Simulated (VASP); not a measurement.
# HfSi (Pnma) in VASP: single point with r2SCAN

Aim: the single point of HfSi with r2SCAN.

All numbers are computed with VASP 6.6.1; they aren't measurements. Logs are shortened: lines on timing, memory, paths and dates and some standing lists are left out, and cuts for length are marked.

### 1 The cell of the first run

It takes space group Pnma (No. 62, orthorhombic). The conventional cell has a = 6.863 Å, b = 3.775 Å, c = 5.225 Å, α = 90.00°, β = 90.00°, γ = 90.00°. Within 3.8 Å of Hf (site symmetry m) lie 7 Si at 2.70 to 2.88 Å and 10 Hf at 3.33 to 3.77 Å. Within 3.2 Å of Si (site symmetry m) lie 2 Si at 2.45 Å and 7 Hf at 2.70 to 2.88 Å.

### 2 Single point, r2SCAN

File POSCAR:

```
HfSi
1.0
    6.8627265117      0.0000000000      0.0000000000
    0.0000000000      3.7749848248      0.0000000000
    0.0000000000      0.0000000000      5.2252328907
Hf Si
4 4
Direct
    0.6755970076      0.2500000000      0.3738963186
    0.3244029924      0.7500000000      0.6261036814
    0.8244029924      0.7500000000      0.8738963186
    0.1755970076      0.2500000000      0.1261036814
    0.5428665990      0.2500000000      0.8609885825
    0.4571334010      0.7500000000      0.1390114175
    0.9571334010      0.7500000000      0.3609885825
    0.0428665990      0.2500000000      0.6390114175
```

File INCAR.step1:

```
PREC = Accurate
ENCUT = 520
ISMEAR = 0
SIGMA = 0.1
LREAL = False
LASPH = True
NELM = 60
NBANDS = 38
GGA = PE
ALGO = Normal
EDIFF = 1E-4
LWAVE = True
LCHARG = False
```

File INCAR.step2:

```
PREC = Accurate
ENCUT = 520
EDIFF = 1E-6
ISMEAR = 0
SIGMA = 0.1
LREAL = False
LASPH = True
NELM = 60
ALGO = Normal
ISIF = 2
LWAVE = False
LCHARG = False
METAGGA = R2SCAN
LMIXTAU = True
NBANDS = 38
ISTART = 1
```

File KPOINTS:

```
regular mesh
0
Gamma
  6 10 8
```

Potentials or basis: VASP PAW PBE potentials, release 64 (Hf_pv, Si).

Started as:

```
cat potpaw_PBE.64/Hf_pv/POTCAR potpaw_PBE.64/Si/POTCAR > POTCAR
cp INCAR.step1 INCAR
mpirun -np 1 vasp_std > vasp.out
cp INCAR.step2 INCAR
mpirun -np 1 vasp_std > vasp.out
```

OUTCAR:

```text
PREC = Accurate
   ENCUT = 520
   EDIFF = 1E-6
   ISMEAR = 0
   LREAL = False
   LASPH = True
   NELM = 60
   ISIF = 2
   METAGGA = R2SCAN
   ISTART = 1

 ion  position               nearest neighbor table
   1  0.676  0.250  0.374-   7 2.70   7 2.70   5 2.70   6 2.70   6 2.70   5 2.83   8 2.88   2 3.33
                             2 3.33   3 3.38   3 3.38   3 3.38   3 3.38   4 3.67   4 3.67
   2  0.324  0.750  0.626-   8 2.70   8 2.70   6 2.70   5 2.70   5 2.70   6 2.83   7 2.88   1 3.33
                             1 3.33   4 3.38   4 3.38   4 3.38   4 3.38   3 3.67   3 3.67
   3  0.824  0.750  0.874-   5 2.70   5 2.70   7 2.70   8 2.70   8 2.70   7 2.83   6 2.88   4 3.33
                             4 3.33   1 3.38   1 3.38   1 3.38   1 3.38   2 3.67   2 3.67
   4  0.176  0.250  0.126-   6 2.70   6 2.70   8 2.70   7 2.70   7 2.70   8 2.83   5 2.88   3 3.33
                             3 3.33   2 3.38   2 3.38   2 3.38   2 3.38   1 3.67   1 3.67
   5  0.543  0.250  0.861-   6 2.45   6 2.45   3 2.70   3 2.70   1 2.70   2 2.70   2 2.70   1 2.83
                             4 2.88
   6  0.457  0.750  0.139-   5 2.45   5 2.45   4 2.70   4 2.70   2 2.70   1 2.70   1 2.70   2 2.83
                             3 2.88
   7  0.957  0.750  0.361-   8 2.45   8 2.45   1 2.70   1 2.70   3 2.70   4 2.70   4 2.70   3 2.83
                             2 2.88
   8  0.043  0.250  0.639-   7 2.45   7 2.45   2 2.70   2 2.70   4 2.70   3 2.70   3 2.70   4 2.83
                             1 2.88

  LATTYP: Found a simple orthorhombic cell.
 ALAT       =     3.7749848248
 B/A-ratio  =     1.3841732174
 C/A-ratio  =     1.8179481058

  Lattice vectors:

 A1 = (   0.0000000000,   3.7749848248,   0.0000000000)
 A2 = (   0.0000000000,   0.0000000000,   5.2252328907)
 A3 = (   6.8627265117,   0.0000000000,   0.0000000000)

Analysis of symmetry for initial positions (statically):
=====================================================================
 Subroutine PRICEL returns:
 Original cell was already a primitive cell.

 Routine SETGRP: Setting up the symmetry group for a
 simple orthorhombic supercell.

 Subroutine GETGRP returns: Found  8 space group operations
 (whereof  2 operations were pure point group operations)
 out of a pool of  8 trial point group operations.

The static configuration has the point symmetry S_2 .
 The point group associated with its full space group is D_2h.

Analysis of symmetry for dynamics (positions and initial velocities):
=====================================================================
 Subroutine PRICEL returns:
 Original cell was already a primitive cell.

 Routine SETGRP: Setting up the symmetry group for a
 simple orthorhombic supercell.
[... 122 lines left out ...]
   IBRION =     -1    ionic relax: 0-MD 1-quasi-New 2-CG
   NFREE  =      0    steps in history (QN), initial steepest desc. (CG)
   ISIF   =      2    stress and relaxation
   ISYM   =      2    0-nonsym 1-usesym 2-fastsym
   POTIM  = 0.5000    time-step for ionic-motion
   TEBEG  =    0.0;   TEEND  =   0.0 temperature during run
   PSTRESS=    0.0 pullay stress
   NELECT =      56.0000    total number of electrons
   NUPDOWN=      -1.0000    fix difference up-down
   EMIN   =  10.00;   EMAX   =-10.00  energy-range for DOS
   EFERMI =   0.00;   METHOD = LEGACY
   ISMEAR =     0;   SIGMA  =   0.10  broadening in eV -4-tet -1-fermi 0-gaus
   EFERMI_NEDOS =   21; number of points for ismear=-14 and -15
   IALGO  =     38    algorithm
   IMIX   =      4    mixing-type and parameters
     AMIX     =   0.40;   BMIX     =  1.00
     AMIX_MAG =   1.60;   BMIX_MAG =  1.00
  volume/ion in A,a.u.               =      16.92       114.19
  Fermi-wavevector in a.u.,A,eV,Ry     =   1.219827  2.305139 20.245176  1.487978
  Thomas-Fermi vector in A             =   2.355066
   LORBIT       =      0    0 simple, 1 ext, 2 COOP (PROOUT), +10 PAW based schemes
   METAGGA = R2SCAN    functional components
   LHFCALC =     F    Hartree Fock is set to
   AEXX    =    0.0000 exact exchange contribution
   IVDW    =     0    specifies the selected vdW correction
   LEPSILON=     F    determine dielectric tensor
   LRPA    =     F    only Hartree local field effects (RPA)
 non-spin polarized calculation
 Gauss-broadening in eV      SIGMA  =   0.10
  energy-cutoff  :      520.00
  volume of cell :      135.37
 maximum number of plane-waves:      3678
 NGX is ok and might be reduce to    54

 number of electron      56.0000005 magnetization

 Free energy of the ion-electron system (eV)
  ---------------------------------------------------
  ext. energy  EPLUGINS =         0.00000000
  ---------------------------------------------------
  free energy    TOTEN  =      -222.54743868 eV

  energy without entropy =     -222.53944340  energy(sigma->0) =     -222.54344104

 E-fermi :   7.5783     XC(G=0): -12.4180

 val. band max:        7.5514687394   @ k =   0.0000   0.1000   0.3750
 cond. band min:       7.5787965098   @ k =   0.0000   0.4000   0.3750
 fundamental gap:      0.0273277704
 Fermi energy:         7.5783417297

 k-point     1 :       0.0000    0.0000    0.0000
  band No.  band energies     occupation
      1     -24.3397      2.00000
      2     -24.3392      2.00000
      3     -24.2998      2.00000
      4     -24.2263      2.00000
      5     -24.2153      2.00000
      6     -24.1955      2.00000
[... 973 lines left out ...]
     37      11.6701      0.00000
     38      11.6701      0.00000

 [... further k-points ...]
[... 5 lines left out ...]
  --------------------------------------------------------------------------------------
  -------------------------------------------------------------------------------------
  Total       -0.2643646     -0.2524109     -0.3259707      0.0000000     -0.0000000      0.0000000
  in kB       -3.1289330     -2.9874535     -3.8580838      0.0000000     -0.0000000      0.0000000
  external PRESSURE =      -3.3248234 kB  Pullay stress =       0.0000000 kB

 VOLUME and BASIS-vectors are now :
 -----------------------------------------------------------------------------
  energy-cutoff  :      520.00
  volume of cell :      135.37
      direct lattice vectors                 reciprocal lattice vectors
     6.862726512  0.000000000  0.000000000     0.145714680  0.000000000  0.000000000
     0.000000000  3.774984825  0.000000000     0.000000000  0.264901727  0.000000000
     0.000000000  0.000000000  5.225232891     0.000000000  0.000000000  0.191379030

 POSITION                                       TOTAL-FORCE (eV/Angst)
 -----------------------------------------------------------------------------------
      4.63644      0.94375      1.95370        -0.001141     -0.000000      0.005891
      2.22629      2.83124      3.27154         0.001141     -0.000000     -0.005891
      5.65765      2.83124      4.56631         0.001141     -0.000000      0.005891
      1.20507      0.94375      0.65892        -0.001141      0.000000     -0.005891
      3.72555      0.94375      4.49887        -0.001289     -0.000000     -0.004230
      3.13718      2.83124      0.72637         0.001289      0.000000      0.004230
      6.56854      2.83124      1.88625         0.001289     -0.000000     -0.004230
      0.29418      0.94375      3.33898        -0.001289      0.000000      0.004230
 -----------------------------------------------------------------------------------
    total drift:                                0.000000      0.000000     -0.000000

  FREE ENERGIE OF THE ION-ELECTRON SYSTEM (eV)
  ---------------------------------------------------
  free  energy   TOTEN  =      -222.5474386807 eV

  energy  without entropy=     -222.5394433970  energy(sigma->0) =     -222.54344104
```

OUTCAR.step1:

```text
PREC = Accurate
   ENCUT = 520
   ISMEAR = 0
   LREAL = False
   LASPH = True
[... 1240 lines left out ...]
      3.72555      0.94375      4.49887         0.014724      0.000000     -0.057484
      3.13718      2.83124      0.72637        -0.014724      0.000000      0.057484
      6.56854      2.83124      1.88625        -0.014724      0.000000     -0.057484
      0.29418      0.94375      3.33898         0.014724     -0.000000      0.057484
 -----------------------------------------------------------------------------------
    total drift:                                0.000000      0.000000     -0.000000

  FREE ENERGIE OF THE ION-ELECTRON SYSTEM (eV)
  ---------------------------------------------------
  free  energy   TOTEN  =       -67.9145546242 eV

  energy  without entropy=      -67.9058022102  energy(sigma->0) =      -67.91017842
```

OSZICAR.step1:

```text
N       E                     dE             d eps       ncg     rms          rms(c)
DAV:   1     0.215480644650E+03    0.21548E+03   -0.28758E+04  9152   0.137E+03
DAV:   2    -0.570993655340E+02   -0.27258E+03   -0.26359E+03 10832   0.322E+02
DAV:   3    -0.708365295923E+02   -0.13737E+02   -0.13452E+02 11698   0.489E+01
DAV:   4    -0.710817005059E+02   -0.24517E+00   -0.24406E+00 11488   0.710E+00
DAV:   5    -0.710848696158E+02   -0.31691E-02   -0.31671E-02 11326   0.804E-01    0.923E+01
DAV:   6    -0.682089288860E+02    0.28759E+01   -0.79394E+00 10636   0.940E+00    0.572E+01
DAV:   7    -0.680472263826E+02    0.16170E+00   -0.39471E+00 11584   0.759E+00    0.755E+00
DAV:   8    -0.679146821484E+02    0.13254E+00   -0.73685E-01 10188   0.292E+00    0.125E+00
DAV:   9    -0.679149663994E+02   -0.28425E-03   -0.38220E-02 11568   0.847E-01    0.755E-01
DAV:  10    -0.679145490595E+02    0.41734E-03   -0.24855E-03 10308   0.163E-01    0.435E-01
DAV:  11    -0.679145546242E+02   -0.55647E-05   -0.23818E-04  9352   0.582E-02
   1 F= -.67914555E+02 E0= -.67910178E+02  d E =-.875241E-02
```

Run time: 36 min. Hardware: 1 thread of Oxide Virtual Turin-like, shared host; peak memory 0.55 GiB.

What came out:

```
Free energy            : -222.5474 eV
Pressure               : -0.3 GPa
Largest force          : 0.006 eV/Å
Band gap on the k mesh : zero (bands 28 and 29 overlap by 0.43 eV)
```

Forces in eV/Å, atoms in the order of the input:
```
Hf  -0.001  0.000  0.006
Hf   0.001  0.000 -0.006
Hf   0.001  0.000  0.006
Hf  -0.001  0.000 -0.006
Si  -0.001  0.000 -0.004
Si   0.001  0.000  0.004
Si   0.001  0.000 -0.004
Si  -0.001  0.000  0.004
```

Stress tensor (GPa, compression positive):
```
-0.31  0.00  0.00
 0.00 -0.30  0.00
 0.00  0.00 -0.39
```

Levels at points of the mesh, in eV from the Fermi level:
```csv
k point,band 24,band 25,band 26,band 27,band 28,band 29,band 30,band 31,band 32,band 33
"(0.00, 0.00, 0.00)",-2.49,-0.85,-0.60,-0.31,-0.24,0.35,0.70,0.98,1.33,1.37
"(0.50, 0.00, 0.00)",-2.70,-0.96,-0.96,-0.63,-0.63,0.05,0.05,1.11,1.11,2.40
"(0.00, 0.50, 0.00)",-2.84,-2.24,-2.24,-1.94,-1.94,2.22,2.22,2.63,2.63,3.39
"(0.50, 0.50, 0.00)",-3.43,-2.19,-2.19,-2.19,-2.19,3.10,3.10,3.10,3.10,3.58
"(0.00, 0.00, 0.50)",-1.89,-1.32,-1.32,-0.30,-0.30,0.91,0.91,0.97,0.97,1.76
"(0.50, 0.00, 0.50)",-2.81,-1.32,-1.32,-0.83,-0.83,0.57,0.57,1.33,1.33,1.95
"(0.00, 0.50, 0.50)",-3.05,-0.88,-0.88,-0.57,-0.57,-0.04,-0.04,0.90,0.90,3.26
"(0.50, 0.50, 0.50)",-2.96,-1.81,-1.81,-1.81,-1.81,2.03,2.03,2.03,2.03,3.19
```

Caveat: the PAW data sets were made with another functional, which shifts forces and pressure a little; spin-orbit coupling is left out, which moves the levels of the heavy elements.

The gap in the log of VASP goes by the Fermi energy; the results here count the filled bands.